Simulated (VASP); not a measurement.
# MgSe (Fm-3m) in VASP: notebook

MgSe is run at these levels: LDA, PBEsol, r2SCAN; tasks: single point.

All numbers are computed with VASP 6.6.1; they aren't measurements. Logs are shortened: lines on timing, memory, paths and dates and some standing lists are left out, and cuts for length are marked.

## 1. The cell of the first run

It takes space group Fm-3m (No. 225, cubic). Conventional cell: a = 5.473 Å, b = 5.473 Å, c = 5.473 Å, α = 90.00°, β = 90.00°, γ = 90.00°. Mg (site symmetry m-3m) has 6 Se at 2.74 Å within 3.6 Å. Within 3.6 Å of Se (site symmetry m-3m) lie 6 Mg at 2.74 Å.

## 2. Single point, LDA

INCAR

```
PREC = Accurate
ENCUT = 600
EDIFF = 1E-6
ISMEAR = 0
SIGMA = 0.01
LREAL = False
LASPH = True
NELM = 120
ALGO = Normal
ISIF = 2
LWAVE = False
LCHARG = False
GGA = CA
NBANDS = 11
GGA_COMPAT = False
```

KPOINTS

```
Automatic mesh
0
Gamma
  4 4 4
```

POSCAR

```
MgSe
1.0
    0.0000000000      2.7362693762      2.7362693762
    2.7362693762      0.0000000000      2.7362693762
    2.7362693762      2.7362693762      0.0000000000
Mg Se
1 1
Direct
    0.0000000000      0.0000000000      0.0000000000
    0.5000000000      0.5000000000      0.5000000000
```

Potentials or basis: VASP PAW LDA potentials, release 64 (Mg, Se).

Command:

```
$ cat potpaw_LDA.64/Mg/POTCAR potpaw_LDA.64/Se/POTCAR > POTCAR
$ mpirun -np 1 vasp_std > vasp.out
```

OUTCAR:

```text
PREC = Accurate
   ENCUT = 600
   EDIFF = 1E-6
   ISMEAR = 0
   LREAL = False
   LASPH = True
   NELM = 120
   ISIF = 2
   GGA = CA

 ion  position               nearest neighbor table
   1  0.000  0.000  0.000-   2 2.74   2 2.74   2 2.74   2 2.74   2 2.74   2 2.74
   2  0.500  0.500  0.500-   1 2.74   1 2.74   1 2.74   1 2.74   1 2.74   1 2.74

  LATTYP: Found a face centered cubic cell.
 ALAT       =     5.4725387524

  Lattice vectors:

 A1 = (   0.0000000000,   2.7362693762,   2.7362693762)
 A2 = (   2.7362693762,   0.0000000000,   2.7362693762)
 A3 = (   2.7362693762,   2.7362693762,   0.0000000000)

Analysis of symmetry for initial positions (statically):
=====================================================================
 Subroutine PRICEL returns:
 Original cell was already a primitive cell.

 Routine SETGRP: Setting up the symmetry group for a
 face centered cubic supercell.

 Subroutine GETGRP returns: Found 48 space group operations
 (whereof 48 operations were pure point group operations)
 out of a pool of 48 trial point group operations.

The static configuration has the point symmetry O_h .

Analysis of symmetry for dynamics (positions and initial velocities):
=====================================================================
 Subroutine PRICEL returns:
 Original cell was already a primitive cell.

 Routine SETGRP: Setting up the symmetry group for a
 face centered cubic supercell.

 Subroutine GETGRP returns: Found 48 space group operations
 (whereof 48 operations were pure point group operations)
 out of a pool of 48 trial point group operations.

The dynamic configuration has the point symmetry O_h .

 Subroutine INISYM returns: Found 48 space group operations
 (whereof 48 operations are pure point group operations),
 and found     1 'primitive' translations

----------------------------------------------------------------------------------------

                                     Primitive cell

  volume of cell :      40.9738

  direct lattice vectors                    reciprocal lattice vectors
     0.000000000  2.736269376  2.736269376    -0.182730547  0.182730547  0.182730547
     2.736269376  0.000000000  2.736269376     0.182730547 -0.182730547  0.182730547
     2.736269376  2.736269376  0.000000000     0.182730547  0.182730547 -0.182730547

  length of vectors
     3.869669262  3.869669262  3.869669262     0.316498592  0.316498592  0.316498592

  position of ions in fractional coordinates (direct lattice)
     0.000000000  0.000000000  0.000000000
     0.500000000  0.500000000  0.500000000

  ion indices of the primitive-cell ions
   primitive index   ion index
                 1           1
                 2           2

----------------------------------------------------------------------------------------

 KPOINTS: Automatic mesh

Automatic generation of k-mesh.
 Grid dimensions read from file:
 generate k-points for:    4    4    4

 Generating k-lattice:

  Cartesian coordinates                     Fractional coordinates (reciprocal lattice)
    -0.045682637  0.045682637  0.045682637     0.250000000  0.000000000  0.000000000
     0.045682637 -0.045682637  0.045682637     0.000000000  0.250000000  0.000000000
     0.045682637  0.045682637 -0.045682637     0.000000000  0.000000000  0.250000000

  Length of vectors
     0.079124648  0.079124648  0.079124648

  Shift w.r.t. Gamma in fractional coordinates (k-lattice)
     0.000000000  0.000000000  0.000000000

 Subroutine IBZKPT returns following result:
 ===========================================

 Found      8 irreducible k-points:

 Following reciprocal coordinates:
            Coordinates               Weight
  0.000000  0.000000  0.000000      1.000000
  0.250000  0.000000  0.000000      8.000000
  0.500000  0.000000  0.000000      4.000000
  0.250000  0.250000  0.000000      6.000000
  0.500000  0.250000  0.000000     24.000000
 -0.250000  0.250000  0.000000     12.000000
  0.500000  0.500000  0.000000      3.000000
 -0.250000  0.500000  0.250000      6.000000
   k-points           NKPTS =      8   k-points in BZ     NKDIM =      8   number of bands    NBANDS=     11
   number of dos      NEDOS =    301   number of ions     NIONS =      2
   total plane-waves  NPLWV =  32768
   dimension x,y,z NGX =    32 NGY =   32 NGZ =   32
   dimension x,y,z NGXF=    64 NGYF=   64 NGZF=   64
   ions per type =               1   1
   NGX,Y,Z   is equivalent  to a cutoff of  13.75, 13.75, 13.75 a.u.
   NGXF,Y,Z  is equivalent  to a cutoff of  27.50, 27.50, 27.50 a.u.
 SYSTEM =  unknown system
   PREC   = accura    normal or accurate (medium, high low for compatibility)
   ISTART =      0    job   : 0-new  1-cont  2-samecut
   ICHARG =      2    charge: 1-file 2-atom 10-const
   ISPIN  =      1    spin polarized calculation?
   LNONCOLLINEAR =      F non collinear calculations
   LSORBIT =      F    spin-orbit coupling
   LASPH  =      T    aspherical Exc in radial PAW
   ENCUT  =  600.0 eV  44.10 Ry    6.64 a.u.   7.73  7.73  7.73*2*pi/ulx,y,z
   NELM   =    120;   NELMIN=  2; NELMDL= -5     # of ELM steps
   EDIFF  = 0.1E-05   stopping-criterion for ELM
   LREAL  =      F    real-space projection
   EDIFFG = 0.1E-04   stopping-criterion for IOM
   NSW    =      0    number of steps for IOM
   IBRION =     -1    ionic relax: 0-MD 1-quasi-New 2-CG
   NFREE  =      0    steps in history (QN), initial steepest desc. (CG)
   ISIF   =      2    stress and relaxation
   ISYM   =      2    0-nonsym 1-usesym 2-fastsym
   POTIM  = 0.5000    time-step for ionic-motion
   TEBEG  =    0.0;   TEEND  =   0.0 temperature during run
   PSTRESS=    0.0 pullay stress
   NELECT =       8.0000    total number of electrons
   NUPDOWN=      -1.0000    fix difference up-down
   EMIN   =  10.00;   EMAX   =-10.00  energy-range for DOS
   EFERMI =   0.00;   METHOD = LEGACY
   ISMEAR =     0;   SIGMA  =   0.01  broadening in eV -4-tet -1-fermi 0-gaus
   EFERMI_NEDOS =   21; number of points for ismear=-14 and -15
   IALGO  =     38    algorithm
   IMIX   =      4    mixing-type and parameters
     AMIX     =   0.40;   BMIX     =  1.00
     AMIX_MAG =   1.60;   BMIX_MAG =  1.00
  volume/ion in A,a.u.               =      20.49       138.25
  Fermi-wavevector in a.u.,A,eV,Ry     =   0.949735  1.794740 12.272420  0.901997
  Thomas-Fermi vector in A             =   2.078046
   LORBIT       =      0    0 simple, 1 ext, 2 COOP (PROOUT), +10 PAW based schemes
   GGA     = CA    functional components
   LHFCALC =     F    Hartree Fock is set to
   AEXX    =    0.0000 exact exchange contribution
   IVDW    =     0    specifies the selected vdW correction
   LEPSILON=     F    determine dielectric tensor
   LRPA    =     F    only Hartree local field effects (RPA)
 non-spin polarized calculation
 Gauss-broadening in eV      SIGMA  =   0.01
  energy-cutoff  :      600.00
  volume of cell :       40.97
 maximum number of plane-waves:      1384
 NGX is ok and might be reduce to    32
   NGX = 15   NGY = 15   NGZ = 15

 number of electron       8.0000000 magnetization

 Free energy of the ion-electron system (eV)
  ---------------------------------------------------
  ext. energy  EPLUGINS =         0.00000000
  ---------------------------------------------------
  free energy    TOTEN  =        -8.50743133 eV

  energy without entropy =       -8.50743133  energy(sigma->0) =       -8.50743133

 E-fermi :   3.2145     XC(G=0):  -9.6957

 val. band max:        3.1043970415   @ k =   0.0000   0.0000   0.0000
 cond. band min:       4.6946624395   @ k =   0.5000   0.5000   0.0000
 fundamental gap:      1.5902653980
 Fermi energy:         3.2144651821

 k-point     1 :       0.0000    0.0000    0.0000
  band No.  band energies     occupation
      1      -9.7980      2.00000
      2       3.1044      2.00000
      3       3.1044      2.00000
      4       3.1044      2.00000
      5       5.4030      0.00000
      6      10.4390      0.00000
      7      10.4390      0.00000
      8      10.4390      0.00000
      9      12.9957      0.00000
     10      12.9957      0.00000
     11      13.9380      0.00000

 k-point     2 :       0.2500    0.0000    0.0000
  band No.  band energies     occupation
      1      -9.3170      2.00000
      2       0.0659      2.00000
      3       2.7920      2.00000
      4       2.7920      2.00000
      5       7.0211      0.00000
      6      10.0323      0.00000
      7      10.0323      0.00000
      8      10.6803      0.00000
      9      12.5649      0.00000
     10      12.5649      0.00000
     11      12.8324      0.00000

 k-point     3 :       0.5000    0.0000    0.0000
  band No.  band energies     occupation
      1      -8.6968      2.00000
      2      -1.8440      2.00000
      3       2.5350      2.00000
      4       2.5350      2.00000
      5       6.7682      0.00000
      6       9.0504      0.00000
      7       9.0504      0.00000
      8      11.4015      0.00000
      9      14.3127      0.00000
     10      16.7586      0.00000
     11      16.7586      0.00000

 k-point     4 :       0.2500    0.2500    0.0000
  band No.  band energies     occupation
      1      -9.1657      2.00000
      2       0.3402      2.00000
      3       2.0684      2.00000
      4       2.0684      2.00000
      5       6.9484      0.00000
      6       8.1433      0.00000
      7      10.2926      0.00000
      8      12.5425      0.00000
      9      12.5425      0.00000
     10      13.9889      0.00000
     11      16.2161      0.00000

 k-point     5 :       0.5000    0.2500    0.0000
  band No.  band energies     occupation
      1      -8.5543      2.00000
      2      -1.0663      2.00000
      3       0.8009      2.00000
      4       1.8443      2.00000
      5       6.4505      0.00000
      6       9.2804      0.00000
      7      11.0514      0.00000
      8      11.1647      0.00000
      9      14.3331      0.00000
     10      16.6541      0.00000
     11      17.1158      0.00000

 k-point     6 :      -0.2500    0.2500    0.0000
  band No.  band energies     occupation
      1      -8.7519      2.00000
      2      -0.7848      2.00000
      3       0.6886      2.00000
      4       2.4854      2.00000
      5       7.7392      0.00000
      6       9.6736      0.00000
      7      10.0058      0.00000
      8      10.5570      0.00000
      9      12.8520      0.00000
     10      15.6436      0.00000
     11      15.9890      0.00000

 k-point     7 :       0.5000    0.5000    0.0000
  band No.  band energies     occupation
      1      -8.3824      2.00000
      2      -1.1398      2.00000
      3       1.3270      2.00000
      4       1.3270      2.00000
      5       4.6947      0.00000
      6       6.9980      0.00000
      7      14.5677      0.00000
      8      14.9488      0.00000
      9      14.9488      0.00000
     10      15.6327      0.00000
     11      18.9112      0.00000

 k-point     8 :      -0.2500    0.5000    0.2500
  band No.  band energies     occupation
      1      -8.3479      2.00000
      2      -0.1997      2.00000
      3      -0.1997      2.00000
      4       0.5311      2.00000
      5       7.4542      0.00000
      6       9.8654      0.00000
      7      10.5707      0.00000
      8      10.5707      0.00000
      9      15.8926      0.00000
     10      15.8926      0.00000
     11      17.6615      0.00000

------------------------ aborting loop because EDIFF is reached ----------------------------------------

  FORCE on cell =-STRESS in cart. coord.  units (eV):
  Direction    XX          YY          ZZ          XY          YZ          ZX
  --------------------------------------------------------------------------------------
  -------------------------------------------------------------------------------------
  Total       -0.6927901     -0.6927901     -0.6927901     -0.0000000     -0.0000000      0.0000000
  in kB      -27.0897947    -27.0897947    -27.0897947     -0.0000000     -0.0000000      0.0000000
  external PRESSURE =     -27.0897947 kB  Pullay stress =       0.0000000 kB

 VOLUME and BASIS-vectors are now :
 -----------------------------------------------------------------------------
  energy-cutoff  :      600.00
  volume of cell :       40.97
      direct lattice vectors                 reciprocal lattice vectors
     0.000000000  2.736269376  2.736269376    -0.182730547  0.182730547  0.182730547
     2.736269376  0.000000000  2.736269376     0.182730547 -0.182730547  0.182730547
     2.736269376  2.736269376  0.000000000     0.182730547  0.182730547 -0.182730547

 POSITION                                       TOTAL-FORCE (eV/Angst)
 -----------------------------------------------------------------------------------
      0.00000      0.00000      0.00000         0.000000      0.000000     -0.000000
      2.73627      2.73627      2.73627        -0.000000     -0.000000      0.000000
 -----------------------------------------------------------------------------------
    total drift:                               -0.000000     -0.000000      0.000000

  FREE ENERGIE OF THE ION-ELECTRON SYSTEM (eV)
  ---------------------------------------------------
  free  energy   TOTEN  =        -8.5074313323 eV

  energy  without entropy=       -8.5074313323  energy(sigma->0) =       -8.50743133
```

It took 2.5 s on 1 thread of Intel Xeon 6975P-C (Granite Rapids), shared host; peak memory 0.15 GiB.

Results:

| Quantity | Value |
| --- | --- |
| Free energy | -8.5074 eV |
| Pressure | -2.7 GPa |
| Band gap on the k mesh | 1.59 eV, indirect (least direct gap 2.30 eV) |

Levels at points of the mesh, in eV from the valence-band top:
```tsv
k point	band 1	band 2	band 3	band 4	band 5	band 6	band 7	band 8	band 9
(0.00, 0.00, 0.00)	-12.90	0.00	0.00	0.00	2.30	7.33	7.33	7.33	9.89
(0.50, 0.00, 0.00)	-11.80	-4.95	-0.57	-0.57	3.66	5.95	5.95	8.30	11.21
(0.50, 0.50, 0.00)	-11.49	-4.24	-1.78	-1.78	1.59	3.89	11.46	11.84	11.84
```

Caveat: the k points lie up to 0.50 Å⁻¹ apart.

## 3. Single point, PBEsol

INCAR

```
SYSTEM = MgSe
  PREC = Accurate
  ENCUT = 600
  EDIFF = 1E-6
  ISMEAR = 0
  SIGMA = 0.01
  LREAL = .FALSE.
  LASPH = .TRUE.
  NELM = 120
  ALGO = Normal
  ISIF = 2
  LWAVE = .FALSE.
  LCHARG = .FALSE.
  GGA = PS
  NBANDS = 11
  GGA_COMPAT = .FALSE.
```

KPOINTS

```
Automatic mesh
0
G
  4 4 4
  0 0 0
```

POSCAR is that of step 2.

Potentials or basis: VASP PAW PBE potentials, release 64 (Mg, Se).

Command:

```
$ cat potpaw_PBE.64/Mg/POTCAR potpaw_PBE.64/Se/POTCAR > POTCAR
$ mpirun -np 1 vasp_std > vasp.out
```

It took 3.6 s on 1 thread of Intel Xeon 6975P-C (Granite Rapids), shared host; peak memory 0.16 GiB.

Results (log left out):

```
Free energy            : -8.0317 eV
Pressure               : -0.4 GPa
Band gap on the k mesh : 1.71 eV, indirect (least direct gap 2.40 eV)
```

Levels at points of the mesh, in eV from the valence-band top:
```
           k point  band 1  band 2  band 3  band 4  band 5  band 6  band 7  band 8
(0.00, 0.00, 0.00)  -12.90    0.00    0.00    0.00    2.40    7.31    7.31    7.31
(0.50, 0.00, 0.00)  -11.80   -4.95   -0.58   -0.58    3.67    6.00    6.00    8.47
(0.50, 0.50, 0.00)  -11.48   -4.27   -1.78   -1.78    1.71    3.85   11.52   11.98
```

Caveat: the k points lie up to 0.50 Å⁻¹ apart; the PAW data sets were made with another functional, which shifts forces and pressure a little.

[end of part 1 of 2]
